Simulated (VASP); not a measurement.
Crystal: Na3SF.

```
Na S F
1.0
     4.45283    0.00000    0.00000
     0.00000    4.45283    0.00000
     0.00000    0.00000    4.45283
Na S F
3 1 1
Direct
  0.50000 0.00000 0.00000
  0.00000 0.50000 0.00000
  0.00000 0.00000 0.50000
  0.50000 0.50000 0.50000
  0.00000 0.00000 0.00000
```

Base run:

- Program: VASP 6.6.1
- Functional: RPBE
- Potentials or basis: VASP PAW PBE potentials, release 64 (Na_pv, S, F)
- Cutoff: 600 eV
- k mesh: 6 × 6 × 6
- Occupations: gaussian, width 0.02 eV
- Spin: no spin polarisation

Its results: band gap on the k mesh 2.58 eV (least direct gap 2.72 eV); pressure 2.1 GPa.

The run is repeated on the same cell with these changes: functional from RPBE to PBE; occupations from gaussian, width 0.02 eV to gaussian, width 0.01 eV. What comes out?

Band gap on the k mesh 2.35 eV (least direct gap 2.49 eV); pressure 0.0 GPa.

Caveats: the PAW data sets were made with another functional, which shifts forces and pressure a little (at least some runs).

A k mesh can miss the band edges.

Wall time of the runs with 5 atoms in the input: PBE single point, 38 s; RPBE single point, 43 s. They ran on one MPI rank of Intel Xeon 8481C. Launch command: `mpirun -np 1 vasp_std > vasp.out`. Each time covers all that its run computed. The hosts were shared, so the times are rough.
